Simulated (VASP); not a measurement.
# Mg3ZrN3 (R-3m) in VASP: single point with PBE

Aim: the single point of Mg3ZrN3 with PBE.

Everything below comes from runs of VASP 6.6.1. Logs are shortened: lines on timing, memory, paths and dates and some standing lists are left out, and cuts for length are marked.

**1. The cell of the first run**

The structure is trigonal, space group R-3m (No. 166). Conventional cell: a = 4.648 Å, b = 4.648 Å, c = 16.212 Å, α = 90.00°, β = 90.00°, γ = 120.00°. Within 2.8 Å of Mg (site symmetry 2/m) lie 4 N at 2.12 to 2.32 Å and 4 Mg at 2.32 Å. Zr (site symmetry -3m) has 12 N at 2.89 to 3.81 Å and 6 Mg at 3.02 Å within 3.9 Å. Within 3.2 Å of N (site symmetry -3m) lie 6 Mg at 2.32 Å and 6 N at 3.14 Å. N (site symmetry 3m) has 3 Mg at 2.12 Å and 3 Zr at 2.89 Å within 2.9 Å.

The cell was generated, and may not be a known phase.

**2. Single point, PBE**

INCAR

```
PREC = Accurate
ENCUT = 600
EDIFF = 1E-6
ISMEAR = 0
SIGMA = 0.15
LREAL = F
LASPH = T
NELM = 120
ALGO = Normal
ISIF = 2
LWAVE = F
LCHARG = F
GGA = PE
NBANDS = 26
GGA_COMPAT = F
```

KPOINTS

```
Automatic mesh
0
Gamma
  3 3 3
```

POSCAR

```
Mg3ZrN3
1.0
    2.3241459166      1.3418462706      5.4038957803
   -2.3241459166      1.3418462706      5.4038957803
    0.0000000000     -2.6836925412      5.4038957803
Mg Zr N
3 1 3
Direct
    0.5000000000      0.5000000000      0.0000000000
    0.0000000000      0.5000000000      0.5000000000
    0.5000000000      0.0000000000      0.5000000000
    0.5000000000      0.5000000000      0.5000000000
    0.0000000000      0.0000000000      0.0000000000
    0.7676880739      0.7676880739      0.7676880739
    0.2323119261      0.2323119261      0.2323119261
```

Potentials or basis: VASP PAW PBE potentials, release 64 (Mg, Zr_sv, N).

Launch:

```console
$ cat potpaw_PBE.64/Mg/POTCAR potpaw_PBE.64/Zr_sv/POTCAR potpaw_PBE.64/N/POTCAR > POTCAR
$ mpirun -np 1 vasp_std > vasp.out
```

OUTCAR:

```text
PREC = Accurate
   ENCUT = 600
   EDIFF = 1E-6
   ISMEAR = 0
   LREAL = F
   LASPH = T
   NELM = 120
   ISIF = 2
   GGA = PE

 ion  position               nearest neighbor table
   1  0.500  0.500  0.000-   6 2.12   7 2.12   5 2.32   5 2.32   3 2.32   2 2.32   2 2.32   3 2.32
                             4 3.02   4 3.02
   2  0.000  0.500  0.500-   6 2.12   7 2.12   3 2.32   3 2.32   1 2.32   5 2.32   1 2.32   5 2.32
                             4 3.02   4 3.02
   3  0.500  0.000  0.500-   6 2.12   7 2.12   2 2.32   2 2.32   1 2.32   1 2.32   5 2.32   5 2.32
                             4 3.02   4 3.02
   4  0.500  0.500  0.500-   2 3.02   3 3.02   3 3.02   2 3.02   1 3.02   1 3.02
   5  0.000  0.000  0.000-   1 2.32   1 2.32   2 2.32   2 2.32   3 2.32   3 2.32
   6  0.768  0.768  0.768-   2 2.12   3 2.12   1 2.12
   7  0.232  0.232  0.232-   2 2.12   3 2.12   1 2.12

  LATTYP: Found a trigonal (rhomboedric) cell.
 ALAT       =     6.0335972073
 COS(alpha) =     0.7032408290

  Lattice vectors:

 A1 = (   2.3241459166,   1.3418462706,   5.4038957803)
 A2 = (  -2.3241459166,   1.3418462706,   5.4038957803)
 A3 = (   0.0000000000,  -2.6836925412,   5.4038957803)

Analysis of symmetry for initial positions (statically):
=====================================================================
 Subroutine PRICEL returns:
 Original cell was already a primitive cell.

 Routine SETGRP: Setting up the symmetry group for a
 trigonal (rhombohedral) supercell.

 Subroutine GETGRP returns: Found 12 space group operations
 (whereof 12 operations were pure point group operations)
 out of a pool of 12 trial point group operations.

The static configuration has the point symmetry D_3d.

Analysis of symmetry for dynamics (positions and initial velocities):
=====================================================================
 Subroutine PRICEL returns:
 Original cell was already a primitive cell.

 Routine SETGRP: Setting up the symmetry group for a
 trigonal (rhombohedral) supercell.

 Subroutine GETGRP returns: Found 12 space group operations
 (whereof 12 operations were pure point group operations)
 out of a pool of 12 trial point group operations.

The dynamic configuration has the point symmetry D_3d.

 Subroutine INISYM returns: Found 12 space group operations
 (whereof 12 operations are pure point group operations),
 and found     1 'primitive' translations

----------------------------------------------------------------------------------------

                                     Primitive cell

  volume of cell :     101.1170

  direct lattice vectors                    reciprocal lattice vectors
     2.324145917  1.341846271  5.403895780     0.215132792  0.124206975  0.061683894
    -2.324145917  1.341846271  5.403895780    -0.215132792  0.124206975  0.061683894
     0.000000000 -2.683692541  5.403895780     0.000000000 -0.248413951  0.061683894

  length of vectors
     6.033597207  6.033597207  6.033597207     0.255957797  0.255957797  0.255957797

  position of ions in fractional coordinates (direct lattice)
     0.500000000  0.500000000  0.000000000
     0.000000000  0.500000000  0.500000000
     0.500000000  0.000000000  0.500000000
     0.500000000  0.500000000  0.500000000
     0.000000000  0.000000000  0.000000000
     0.767688074  0.767688074  0.767688074
     0.232311926  0.232311926  0.232311926

  ion indices of the primitive-cell ions
   primitive index   ion index
                 1           1
                 2           2
                 3           3
                 4           4
                 5           5
                 6           6
                 7           7

----------------------------------------------------------------------------------------

 KPOINTS: Automatic mesh

Automatic generation of k-mesh.
 Grid dimensions read from file:
 generate k-points for:    3    3    3

 Generating k-lattice:

  Cartesian coordinates                     Fractional coordinates (reciprocal lattice)
     0.071710931  0.041402325  0.020561298     0.333333333  0.000000000  0.000000000
    -0.071710931  0.041402325  0.020561298     0.000000000  0.333333333  0.000000000
     0.000000000 -0.082804650  0.020561298     0.000000000  0.000000000  0.333333333

  Length of vectors
     0.085319266  0.085319266  0.085319266

  Shift w.r.t. Gamma in fractional coordinates (k-lattice)
     0.000000000  0.000000000  0.000000000

 Subroutine IBZKPT returns following result:
 ===========================================

 Found      6 irreducible k-points:

 Following reciprocal coordinates:
            Coordinates               Weight
  0.000000  0.000000  0.000000      1.000000
  0.333333 -0.000000 -0.000000      6.000000
  0.333333  0.333333  0.000000      6.000000
 -0.333333  0.333333  0.000000      6.000000
  0.333333  0.333333  0.333333      2.000000
 -0.333333  0.333333  0.333333      6.000000
   k-points           NKPTS =      6   k-points in BZ     NKDIM =      6   number of bands    NBANDS=     26
   number of dos      NEDOS =    301   number of ions     NIONS =      7
   total plane-waves  NPLWV = 110592
   dimension x,y,z NGX =    48 NGY =   48 NGZ =   48
   dimension x,y,z NGXF=    96 NGYF=   96 NGZF=   96
   ions per type =               3   1   3
   NGX,Y,Z   is equivalent  to a cutoff of  13.23, 13.23, 13.23 a.u.
   NGXF,Y,Z  is equivalent  to a cutoff of  26.45, 26.45, 26.45 a.u.
 SYSTEM =  unknown system
   PREC   = accura    normal or accurate (medium, high low for compatibility)
   ISTART =      0    job   : 0-new  1-cont  2-samecut
   ICHARG =      2    charge: 1-file 2-atom 10-const
   ISPIN  =      1    spin polarized calculation?
   LNONCOLLINEAR =      F non collinear calculations
   LSORBIT =      F    spin-orbit coupling
   LASPH  =      T    aspherical Exc in radial PAW
   ENCUT  =  600.0 eV  44.10 Ry    6.64 a.u.  12.05 12.05 12.05*2*pi/ulx,y,z
   NELM   =    120;   NELMIN=  2; NELMDL= -5     # of ELM steps
   EDIFF  = 0.1E-05   stopping-criterion for ELM
   LREAL  =      F    real-space projection
   EDIFFG = 0.1E-04   stopping-criterion for IOM
   NSW    =      0    number of steps for IOM
   IBRION =     -1    ionic relax: 0-MD 1-quasi-New 2-CG
   NFREE  =      0    steps in history (QN), initial steepest desc. (CG)
   ISIF   =      2    stress and relaxation
   ISYM   =      2    0-nonsym 1-usesym 2-fastsym
   POTIM  = 0.5000    time-step for ionic-motion
   TEBEG  =    0.0;   TEEND  =   0.0 temperature during run
   PSTRESS=    0.0 pullay stress
   NELECT =      33.0000    total number of electrons
   NUPDOWN=      -1.0000    fix difference up-down
   EMIN   =  10.00;   EMAX   =-10.00  energy-range for DOS
   EFERMI =   0.00;   METHOD = LEGACY
   ISMEAR =     0;   SIGMA  =   0.15  broadening in eV -4-tet -1-fermi 0-gaus
   EFERMI_NEDOS =   21; number of points for ismear=-14 and -15
   IALGO  =     38    algorithm
   IMIX   =      4    mixing-type and parameters
     AMIX     =   0.40;   BMIX     =  1.00
     AMIX_MAG =   1.60;   BMIX_MAG =  1.00
  volume/ion in A,a.u.               =      14.45        97.48
  Fermi-wavevector in a.u.,A,eV,Ry     =   1.127123  2.129954 17.284930  1.270407
  Thomas-Fermi vector in A             =   2.263808
   LORBIT       =      0    0 simple, 1 ext, 2 COOP (PROOUT), +10 PAW based schemes
   GGA     = PE    functional components
   LHFCALC =     F    Hartree Fock is set to
   AEXX    =    0.0000 exact exchange contribution
   IVDW    =     0    specifies the selected vdW correction
   LEPSILON=     F    determine dielectric tensor
   LRPA    =     F    only Hartree local field effects (RPA)
 non-spin polarized calculation
 Gauss-broadening in eV      SIGMA  =   0.15
  energy-cutoff  :      600.00
  volume of cell :      101.12
 maximum number of plane-waves:      3415
   NGX = 25   NGY = 25   NGZ = 25

 number of electron      32.9999999 magnetization

 Free energy of the ion-electron system (eV)
  ---------------------------------------------------
  ext. energy  EPLUGINS =         0.00000000
  ---------------------------------------------------
  free energy    TOTEN  =       -31.88473395 eV

  energy without entropy =      -31.81926178  energy(sigma->0) =      -31.85199786

 E-fermi :   3.9413     XC(G=0): -10.0095

 val. band max:        3.8768420409   @ k =  -0.3333   0.3333   0.3333
 cond. band min:       3.9572117668   @ k =   0.3333  -0.0000  -0.0000
 fundamental gap:      0.0803697259
 Fermi energy:         3.9412900866

 k-point     1 :       0.0000    0.0000    0.0000
  band No.  band energies     occupation
      1     -46.1148      2.00000
      2     -24.0630      2.00000
      3     -24.0630      2.00000
      4     -23.8986      2.00000
      5      -9.4181      2.00000
      6      -8.1356      2.00000
[... 18 lines left out ...]
     25      11.4362      0.00000
     26      11.4888      0.00000

 k-point     2 :       0.3333   -0.0000   -0.0000
  band No.  band energies     occupation
      1     -46.1145      2.00000
      2     -24.0722      2.00000
      3     -24.0651      2.00000
      4     -23.8977      2.00000
      5      -8.9766      2.00000
      6      -8.2915      2.00000
[... 18 lines left out ...]
     25      10.7644      0.00000
     26      10.8569      0.00000

 k-point     3 :       0.3333    0.3333    0.0000
  band No.  band energies     occupation
      1     -46.1145      2.00000
      2     -24.0722      2.00000
      3     -24.0652      2.00000
      4     -23.8984      2.00000
      5      -8.9243      2.00000
      6      -8.3611      2.00000
[... 18 lines left out ...]
     25      10.3183      0.00000
     26      11.9199      0.00000

 k-point     4 :      -0.3333    0.3333    0.0000
  band No.  band energies     occupation
      1     -46.1144      2.00000
      2     -24.0716      2.00000
      3     -24.0714      2.00000
      4     -23.8976      2.00000
      5      -8.4427      2.00000
      6      -8.4242      2.00000
[... 18 lines left out ...]
     25      10.8511      0.00000
     26      11.1301      0.00000

 k-point     5 :       0.3333    0.3333    0.3333
  band No.  band energies     occupation
      1     -46.1148      2.00000
      2     -24.0632      2.00000
      3     -24.0632      2.00000
      4     -23.9006      2.00000
      5      -9.2533      2.00000
      6      -8.4216      2.00000
[... 18 lines left out ...]
     25       9.9466      0.00000
     26      10.0940      0.00000

 k-point     6 :      -0.3333    0.3333    0.3333
  band No.  band energies     occupation
      1     -46.1145      2.00000
      2     -24.0723      2.00000
      3     -24.0652      2.00000
      4     -23.8990      2.00000
      5      -8.8475      2.00000
      6      -8.4168      2.00000
[... 18 lines left out ...]
     25      10.7359      0.00000
     26      11.4791      0.00000

------------------------ aborting loop because EDIFF is reached ----------------------------------------

  FORCE on cell =-STRESS in cart. coord.  units (eV):
  Direction    XX          YY          ZZ          XY          YZ          ZX
  --------------------------------------------------------------------------------------
  -------------------------------------------------------------------------------------
  Total        0.2677396      0.2677396      0.3635016      0.0000000     -0.0000000      0.0000000
  in kB        4.2422746      4.2422746      5.7596029      0.0000000     -0.0000000      0.0000000
  external PRESSURE =       4.7480507 kB  Pullay stress =       0.0000000 kB

 VOLUME and BASIS-vectors are now :
 -----------------------------------------------------------------------------
  energy-cutoff  :      600.00
  volume of cell :      101.12
      direct lattice vectors                 reciprocal lattice vectors
     2.324145917  1.341846271  5.403895780     0.215132792  0.124206975  0.061683894
    -2.324145917  1.341846271  5.403895780    -0.215132792  0.124206975  0.061683894
     0.000000000 -2.683692541  5.403895780     0.000000000 -0.248413951  0.061683894

 POSITION                                       TOTAL-FORCE (eV/Angst)
 -----------------------------------------------------------------------------------
      0.00000      1.34185      5.40390         0.000000     -0.000000     -0.000000
     -1.16207     -0.67092      5.40390        -0.000000     -0.000000     -0.000000
      1.16207     -0.67092      5.40390         0.000000     -0.000000     -0.000000
      0.00000      0.00000      8.10584         0.000000     -0.000000     -0.000000
      0.00000      0.00000      0.00000         0.000000     -0.000000     -0.000000
      0.00000      0.00000     12.44552         0.000000      0.000000      0.012850
      0.00000      0.00000      3.76617         0.000000     -0.000000     -0.012850
 -----------------------------------------------------------------------------------
    total drift:                                0.000000      0.000000      0.000000

  FREE ENERGIE OF THE ION-ELECTRON SYSTEM (eV)
  ---------------------------------------------------
  free  energy   TOTEN  =       -31.8847339450 eV

  energy  without entropy=      -31.8192617800  energy(sigma->0) =      -31.85199786
```

It took 46 s on 1 thread of Intel Xeon 8481C, shared host; peak memory 0.32 GiB.

What came out:

| Property | Result |
| --- | --- |
| Free energy | -31.8847 eV |
| Pressure | 0.5 GPa |
| Largest force | 0.013 eV/Å |
| Band gap on the k mesh | zero (an odd number of electrons rules out a gap without spin polarisation) |

Forces in eV/Å, atoms in the order of the input:
```
Mg   0.000  0.000  0.000
Mg   0.000  0.000  0.000
Mg   0.000  0.000  0.000
Zr   0.000  0.000  0.000
N    0.000  0.000  0.000
N    0.000  0.000  0.013
N    0.000  0.000 -0.013
```

Stress tensor (GPa, compression positive):
```
0.42 0.00 0.00
0.00 0.42 0.00
0.00 0.00 0.58
```

Levels at points of the mesh, in eV from the Fermi level:
| k point | band 13 | band 14 | band 15 | band 16 | band 17 | band 18 | band 19 | band 20 |
| --- | --- | --- | --- | --- | --- | --- | --- | --- |
| (0.00, 0.00, 0.00) | -1.58 | -1.20 | -1.11 | -0.55 | -0.55 | 0.74 | 0.74 | 2.06 |

Caveat: the k points lie up to 0.54 Å⁻¹ apart, too coarse for converged energies and pressures of a metal; an odd number of electrons without spin polarisation forces a metal; a magnetic or distorted state may lie lower.

The gap in the log of VASP goes by the Fermi energy; the results here count the filled bands.